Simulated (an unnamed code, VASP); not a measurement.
# Two plane-wave programs on GeCl5

```
CELL_PARAMETERS angstrom
3.72987 0.00000 0.00000
-1.86494 3.23017 0.00000
0.00000 0.00000 13.83823
ATOMIC_POSITIONS crystal
Ge 0.00000 0.00000 0.00000
Cl 0.66667 0.33333 0.11973
Cl 0.00000 0.00000 0.36803
Cl 0.66667 0.33333 0.50000
Cl 0.00000 0.00000 0.63197
Cl 0.66667 0.33333 0.88027
```

Change from the starting cell: species swapped into the Li5Mg type (P-6m2, No. 187).

Alike in both runs: functional PBE; k mesh 6 × 6 × 2; occupations gaussian, width 0.1 eV; no spin polarisation.

The unnamed code relaxed the structure, and its values are those at the end. VASP's run is a single point on that final structure, the one shown.

```csv
,VASP,unnamed code
version,VASP 6.6.1,unnamed code
potentials or method,"VASP PAW PBE potentials, release 64 (Ge_d, Cl)","scalar-relativistic, plane waves, PAW"
plane-wave cutoff (eV),520,420
valence electrons in the cell,49,49
```

The unnamed code gave:

| Quantity | Value |
| --- | --- |
| gap on the k mesh at the Fermi level (eV) | none |
| pressure (GPa) | 0.0 |
| rms of the force components (eV/Å) | 0.008 |

Problem. Estimate VASP's values.

Solution. gap on the k mesh at the Fermi level (eV): none; pressure (GPa): 0.0; rms of the force components (eV/Å): 0.007.

A gap of «none» marks a metal or a gap that the smearing closes.

Run times:

|  | unnamed code | VASP |
| --- | --- | --- |
| wall time | 27 s | not given |
| run on | 1 thread | 1 core |
| processor | Intel Xeon at 2.5 GHz (Skylake/Cascade Lake) | Intel Xeon 6975P-C (Granite Rapids) |
| launch command | `dft run input.yaml --threads 1 --pin off --max-ram 2560MiB --backend cpu --events-out ev --progress --plain --runs-dir out` | `mpirun -np 1 vasp_std > vasp.out` |

Each time is that of a single run on a host shared with other jobs, which can slow it. The unnamed code's time covers its whole relaxation, of 2 steps. The unnamed code was a development build. These times show the scale of the cost.
